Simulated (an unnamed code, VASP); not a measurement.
# One calculation of Hf2F3, two programs

```
Hf F
1.0
     3.72041    0.00000    0.00000
    -1.86021    3.22197    0.00000
     0.00000    0.00000    5.78835
Hf F
2 3
Cartesian
  0.0000 2.1480 1.4181
  1.8602 1.0740 4.3702
  0.0000 0.0000 0.0000
  0.0000 2.1480 3.7335
  1.8602 1.0740 2.0549
```

Alike in both runs: task relaxation of cell and atoms; functional PBE; k mesh 6 × 6 × 4; occupations gaussian, width 0.1 eV; no spin polarisation.

```csv
,VASP,unnamed code
version,VASP 6.6.1,unnamed code
potentials or method,"VASP PAW PBE potentials, release 64 (Hf_pv, F)","scalar-relativistic, plane waves, PAW"
plane-wave cutoff (eV),600,420
valence electrons in the cell,41,73
```

```tsv
	VASP	unnamed code	unnamed code less VASP
gap on the k mesh at the Fermi level, each at its own relaxed structure (eV)	none	none	-
relaxed volume (Å³/atom)	14.24	15.21	+0.975
relaxed length of the cell vector where the two differ most in proportion (Å)	6.765	9.883	+3.1186
```

A gap of «none» marks a metal or a gap that the smearing closes. One of these differences is far larger than is usual between the two programs; its cause wasn't traced. VASP's potentials hold 41 valence electrons a cell and the unnamed code's 73, so a difference there can come from the potentials and not from the codes.

Neither program's run includes spin-orbit coupling.

How long it took:

|  | VASP | unnamed code |
| --- | --- | --- |
| wall time | not given | 260 s |
| run on | 1 core | 1 thread |
| processor | Intel Xeon 8259CL | Arm Neoverse V1 |
| launch command | `mpirun -np 1 vasp_std > vasp.out` | `dft run input.yaml --threads 1 --pin off --max-ram 2560MiB --backend cpu --events-out ev --progress --plain --runs-dir out` |

Each run was timed once on a shared host, so it is rough. The unnamed code's time covers its whole relaxation, of 43 steps. The unnamed code was a development build.
